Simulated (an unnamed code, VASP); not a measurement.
# One calculation of Li, two programs

Contents of INCAR:

```
SYSTEM = Li
PREC     = Accurate       ! precision mode
ENCUT    = 520            ! plane-wave cutoff, eV
EDIFF    = 1E-6           ! SCF threshold, eV
ISMEAR   = -1             ! smearing method
SIGMA    = 0.05           ! smearing width, eV
LREAL    = .FALSE.        ! projectors in reciprocal space
LASPH    = .TRUE.         ! aspherical terms in the spheres
NELM     = 60             ! most SCF steps
ALGO     = Normal         ! electronic algorithm
ISIF     = 2              ! what is computed and relaxed
LWAVE    = .FALSE.        ! write WAVECAR
LCHARG   = .FALSE.        ! write CHGCAR
GGA      = PE             ! functional
NBANDS   = 12             ! bands
```

Contents of KPOINTS:

```
regular mesh
0
G
  12 12 12
  0 0 0
```

Contents of POSCAR:

```
Li
1.0
    1.5556501629      0.8981550403      7.6135104842
   -1.5556501629      0.8981550403      7.6135104842
    0.0000000000     -1.7963100807      7.6135104842
Li
3
Direct
    0.0000000000      0.0000000000      0.0000000000
    0.2220000000      0.2220000000      0.2220000000
    0.7780000000      0.7780000000      0.7780000000
```

Input for the unnamed code:

```yaml
crystal:
  lattice:
    - [1.5556501629, 0.8981550403, 7.6135104842]
    - [-1.5556501629, 0.8981550403, 7.6135104842]
    - [0.0, -1.7963100807, 7.6135104842]
  atoms:
    - { symbol: Li, position: [0.0, 0.0, 0.0] }
    - { symbol: Li, position: [0.222, 0.222, 0.222] }
    - { symbol: Li, position: [0.778, 0.778, 0.778] }
kpoints:
  mp_grid: { grid: [12, 12, 12] }
  band_path:
    path:
      - [0.0, 0.0, 0.0]
      - [0.5, 0.5, 0.5]
      - [0.824055609, 0.175944391, 0.5]
      - [0.5, -0.175944391, 0.175944391]
      - [0.5, 0.0, 0.0]
      - [0.0, 0.0, 0.0]
      - [0.3379721955, -0.3379721955, 0.0]
      - [0.6620278045, 0.0, 0.3379721955]
      - [0.5, 0.0, 0.5]
    npoints: 5
scf:
  occupations: { method: fermi_dirac, width: 0.05 }
hamiltonian:
  xc: pbe
  pseudopotentials: { kind: all_electron, lapw: { basis_error: 0.001 } }
output:
  forces: true
  stress: true
  eigenvalues: true
```

Change from the starting cell: volume scaled by 1.01.

Alike in both runs: task single point; functional PBE; k mesh 12 × 12 × 12; occupations fermi-dirac, width 0.05 eV; no spin polarisation.

|  | VASP | unnamed code |
| --- | --- | --- |
| version | VASP 6.6.1 | unnamed code |
| potentials or method | VASP PAW PBE potentials, release 64 (Li_sv), cutoff 520 eV | all-electron LAPW, scalar-relativistic |

```csv
,VASP,unnamed code,unnamed code less VASP
rms of the force components (eV/Å),0.004,0.004,-0.0002
```

Atom by atom the forces differ by 0.000 eV/Å (rms over components). The unnamed code ran all-electron here, and VASP with PAW potentials.

Noted on VASP's run: the cutoff is under 1.25 times that of the potentials, so the pressure is a little rough.

Cost of the runs:

|  | unnamed code | VASP |
| --- | --- | --- |
| wall time | 3.8 s | not given |
| run on | 1 thread | 1 core |
| processor | Intel Xeon 6975P-C (Granite Rapids) | Intel Xeon 8259CL |
| launch command | `dft run input.yaml --threads 1 --pin off --max-ram 6144MiB --backend cpu --events-out ev --progress --plain --runs-dir out` | `mpirun -np 1 vasp_std > vasp.out` |

Each time is that of a single run on a shared host, so it is rough. A time includes anything else that the run computed. The unnamed code was a development build.
